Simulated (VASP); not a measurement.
# CmPd3 (Pm-3m) in VASP: single point with PBE

Aim: the single point of CmPd3 with PBE.

Everything below comes from runs of VASP 6.6.1. Logs are shortened: lines on timing, memory, paths and dates and some standing lists are left out, and cuts for length are marked.

## 1. The cell of the first run

Symmetry: Pm-3m, No. 221, cubic system. The conventional cell has a = 4.147 Å, b = 4.147 Å, c = 4.147 Å, α = 90.00°, β = 90.00°, γ = 90.00°. Within 3.9 Å of Pd (site symmetry 4/mmm) lie 8 Pd at 2.93 Å and 4 Cm at 2.93 Å. Cm (site symmetry m-3m) has 12 Pd at 2.93 Å within 3.9 Å.

## 2. Single point, PBE, collinear spin

INCAR reads:

```
ALGO     = Normal         # electronic algorithm
EDIFF    = 1E-6           # SCF threshold, eV
ENCUT    = 500            # plane-wave cutoff, eV
GGA      = PE             # functional
GGA_COMPAT= F            
ISIF     = 2              # what is computed and relaxed
ISMEAR   = -1             # smearing method
ISPIN    = 2              # spin polarisation
ISYM     = 0            
KPAR     = 4            
LASPH    = T              # aspherical terms in the spheres
LCHARG   = T              # write CHGCAR
LMAXMIX  = 6              # l up to which the mixer works
LORBIT   = 11             # projections on sites
LREAL    = F              # projectors in reciprocal space
LVHAR    = T            
LWAVE    = F              # write WAVECAR
MAGMOM   = 0.05 0.05 0.05 7.31 # initial moments
NBANDS   = 36             # bands
NELM     = 200            # most SCF steps
PREC     = Accurate       # precision mode
SIGMA    = 0.05           # smearing width, eV
```

KPOINTS reads:

```
k-points
0
Gamma
  7 7 7
```

POSCAR reads:

```
CmPd3
1.0
    4.1470000000      0.0000000000      0.0000000000
    0.0000000000      4.1470000000      0.0000000000
    0.0000000000      0.0000000000      4.1470000000
Pd Cm
3 1
Direct
    0.0000000000      0.5000000000      0.5000000000
    0.5000000000      0.0000000000      0.5000000000
    0.5000000000      0.5000000000      0.0000000000
    0.0000000000      0.0000000000      0.0000000000
```

Potentials or basis: VASP PAW PBE potentials, release 64 (Pd, Cm).

The run is started by

```sh
> cat potpaw_PBE.64/Pd/POTCAR potpaw_PBE.64/Cm/POTCAR > POTCAR
> mpirun -np 4 vasp_std > vasp.out
```

OUTCAR:

```text
EDIFF = 1E-6
   ENCUT = 500
   GGA = PE
   ISIF = 2
   ISMEAR = -1
   ISPIN = 2
   ISYM = 0
   LASPH = T
   LORBIT = 11
   LREAL = F
   NELM = 200
   PREC = Accurate

 ion  position               nearest neighbor table
   1  0.000  0.500  0.500-   2 2.93   3 2.93   4 2.93   3 2.93   4 2.93   2 2.93   4 2.93   4 2.93
                             2 2.93   3 2.93   3 2.93   2 2.93
   2  0.500  0.000  0.500-   1 2.93   3 2.93   4 2.93   3 2.93   4 2.93   1 2.93   3 2.93   3 2.93
                             1 2.93   4 2.93   4 2.93   1 2.93
   3  0.500  0.500  0.000-   1 2.93   2 2.93   4 2.93   1 2.93   2 2.93   2 2.93   4 2.93   2 2.93
                             1 2.93   4 2.93   1 2.93   4 2.93
   4  0.000  0.000  0.000-   1 2.93   2 2.93   3 2.93   1 2.93   2 2.93   1 2.93   3 2.93   1 2.93
                             2 2.93   3 2.93   2 2.93   3 2.93

IMPORTANT INFORMATION: All symmetrisations will be switched off!
NOSYMM: (Re-)initialisation of all symmetry stuff for point group C_1.

----------------------------------------------------------------------------------------

                                     Primitive cell

  volume of cell :      71.3185

  direct lattice vectors                    reciprocal lattice vectors
     4.147000000  0.000000000  0.000000000     0.241138172  0.000000000  0.000000000
     0.000000000  4.147000000  0.000000000     0.000000000  0.241138172  0.000000000
     0.000000000  0.000000000  4.147000000     0.000000000  0.000000000  0.241138172

  length of vectors
     4.147000000  4.147000000  4.147000000     0.241138172  0.241138172  0.241138172

  position of ions in fractional coordinates (direct lattice)
     0.000000000  0.500000000  0.500000000
     0.500000000  0.000000000  0.500000000
     0.500000000  0.500000000  0.000000000
     0.000000000  0.000000000  0.000000000

  ion indices of the primitive-cell ions
   primitive index   ion index
                 1           1
                 2           2
                 3           3
                 4           4

----------------------------------------------------------------------------------------

 KPOINTS: k-points

Automatic generation of k-mesh.
 Grid dimensions read from file:
 generate k-points for:    7    7    7

 Generating k-lattice:

  Cartesian coordinates                     Fractional coordinates (reciprocal lattice)
     0.034448310  0.000000000  0.000000000     0.142857143  0.000000000  0.000000000
     0.000000000  0.034448310  0.000000000     0.000000000  0.142857143  0.000000000
     0.000000000  0.000000000  0.034448310     0.000000000  0.000000000  0.142857143

  Length of vectors
[... 81 lines left out ...]
   LHFCALC =     F    Hartree Fock is set to
   AEXX    =    0.0000 exact exchange contribution
   IVDW    =     0    specifies the selected vdW correction
   LEPSILON=     F    determine dielectric tensor
   LRPA    =     F    only Hartree local field effects (RPA)
 spin polarized calculation
  energy-cutoff  :      500.00
  volume of cell :       71.32
 maximum number of plane-waves:      1839
 NGX is ok and might be reduce to    30
   NGX = 15   NGY = 15   NGZ = 15

 number of electron      48.0000025 magnetization       0.2347083

 number of electron      48.0000026 magnetization      -1.2511305

 Free energy of the ion-electron system (eV)
  ---------------------------------------------------
  ext. energy  EPLUGINS =         0.00000000
  ---------------------------------------------------
  free energy    TOTEN  =       -32.70591742 eV

  energy without entropy =      -32.68829848  energy(sigma->0) =      -32.69710795

 E-fermi :   9.9497     XC(G=0): -12.5841

 val. band max:        9.9204573968   @ k =   0.1429   0.2857   0.2857
 cond. band min:       9.9536012992   @ k =   0.4286   0.0000   0.0000
 fundamental gap:      0.0331439025
 Fermi energy:         9.9496824212

 spin component 1

 k-point     1 :       0.0000    0.0000    0.0000
  band No.  band energies     occupation
      1     -39.0988      1.00000
      2      -9.5456      1.00000
      3      -9.4841      1.00000
      4      -9.4629      1.00000
      5       3.5705      1.00000
      6       5.1958      1.00000
[... 925 lines left out ...]
     35      18.9853      0.00000
     36      19.2757      0.00000

 [... further k-points ...]

 spin component 2

 k-point     1 :       0.0000    0.0000    0.0000
  band No.  band energies     occupation
      1     -39.6871      1.00000
      2      -9.9561      1.00000
      3      -9.9478      1.00000
      4      -9.8556      1.00000
      5       3.5142      1.00000
      6       5.1596      1.00000
[... 925 lines left out ...]
     35      18.8835      0.00000
     36      19.0893      0.00000

 [... further k-points ...]
[... 5 lines left out ...]
  --------------------------------------------------------------------------------------
  -------------------------------------------------------------------------------------
  Total       -0.1859896     -0.2159218     -0.2163667     -0.0017540      0.0107672     -0.0005101
  in kB       -4.1782754     -4.8507057     -4.8607016     -0.0394036      0.2418871     -0.0114595
  external PRESSURE =      -4.6298942 kB  Pullay stress =       0.0000000 kB

 VOLUME and BASIS-vectors are now :
 -----------------------------------------------------------------------------
  energy-cutoff  :      500.00
  volume of cell :       71.32
      direct lattice vectors                 reciprocal lattice vectors
     4.147000000  0.000000000  0.000000000     0.241138172  0.000000000  0.000000000
     0.000000000  4.147000000  0.000000000     0.000000000  0.241138172  0.000000000
     0.000000000  0.000000000  4.147000000     0.000000000  0.000000000  0.241138172

 POSITION                                       TOTAL-FORCE (eV/Angst)
 -----------------------------------------------------------------------------------
      0.00000      2.07350      2.07350         0.000000      0.000000     -0.000000
      2.07350      0.00000      2.07350        -0.000000      0.000000     -0.000000
      2.07350      2.07350      0.00000        -0.000000     -0.000000     -0.000000
      0.00000      0.00000      0.00000         0.000000      0.000000      0.000000
 -----------------------------------------------------------------------------------
    total drift:                                0.000000      0.000000      0.000000

  FREE ENERGIE OF THE ION-ELECTRON SYSTEM (eV)
  ---------------------------------------------------
  free  energy   TOTEN  =       -32.7059174178 eV

  energy  without entropy=      -32.6882984816  energy(sigma->0) =      -32.69710795

 total charge

# of ion       s       p       d       f       tot
--------------------------------------------------
    1        0.488   0.373   8.564   0.000   9.426
    2        0.489   0.373   8.565   0.000   9.426
    3        0.489   0.373   8.565   0.000   9.426
    4        2.228   6.263   0.815   7.111  16.416
--------------------------------------------------
tot          3.694   7.381  26.508   7.111  44.695

 magnetization (x)

# of ion       s       p       d       f       tot
--------------------------------------------------
    1       -0.003  -0.011  -0.010   0.000  -0.023
    2       -0.004  -0.013  -0.039   0.000  -0.056
    3       -0.004  -0.012  -0.036   0.000  -0.052
    4       -0.006   0.011  -0.028  -1.055  -1.077
--------------------------------------------------
tot         -0.016  -0.024  -0.113  -1.055  -1.208
```

It took 16 min on 4 MPI ranks of AMD EPYC 7R13 (Zen 3), shared host; peak memory 0.67 GiB.

Results:

| Property | Result |
| --- | --- |
| Free energy | -32.7059 eV |
| Pressure | -0.5 GPa |
| Net moment | -1.25 μB per cell |
| Site moments | Pd -0.02, -0.06, -0.05; Cm -1.08 μB |
| Valence electrons inside the program's atomic spheres | Pd 9.43; Cm 16.42 |

Caveat: the magnetic or orbital state may not be the lowest; spin-orbit coupling is left out, which moves the levels of the heavy elements.
